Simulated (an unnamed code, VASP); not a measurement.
One calculation of TaAs, two programs

```
Ta As
1.0
     3.46290    0.00000    0.00000
     0.00000    3.46290    0.00000
     0.00000    0.00000   24.76612
Ta As
4 4
Direct
  0.50000 0.50000 0.30729
  0.00000 0.50000 0.41976
  0.00000 0.00000 0.53838
  0.50000 0.00000 0.65781
  0.00000 0.00000 0.33919
  0.50000 0.00000 0.45922
  0.50000 0.50000 0.57841
  0.00000 0.50000 0.69994
```

Alike in both runs: functional PBE; k mesh 10 × 10 × 1; occupations gaussian, width 0.1 eV; no spin polarisation.

The unnamed code relaxed the structure, and its values are those at the end. VASP's run is a single point on that final structure, the one shown.

|  | VASP | unnamed code |
| --- | --- | --- |
| version | VASP 6.6.1 | unnamed code |
| potentials or method | VASP PAW PBE potentials, release 64 (Ta_pv, As) | scalar-relativistic, plane waves, PAW |
| plane-wave cutoff (eV) | 520 | 420 |
| valence electrons in the cell | 64 | 112 |

```csv
,VASP,unnamed code,unnamed code less VASP
gap on the k mesh at the Fermi level (eV),none,none,-
rms of the force components (eV/Å),0.008,0.001,-0.0067
```

A gap of «none» marks a metal or a gap that the smearing closes. VASP's potentials hold 64 valence electrons a cell and the unnamed code's 112, so a difference there can come from the potentials and not from the codes. The unnamed code's warnings: xc potential rough in thin density.

Neither program's run includes spin-orbit coupling.

Time and hardware:

- unnamed code: 7.3 min of wall time on 1 thread of an Arm Neoverse V2, started by `dft run input.yaml --threads 1 --pin off --max-ram 2560MiB --backend cpu --events-out ev --progress --plain --runs-dir out`.

Each time is that of a single run on a host shared with other jobs, which can slow it. The unnamed code's time covers its whole relaxation, of 6 steps. The unnamed code was a development build.
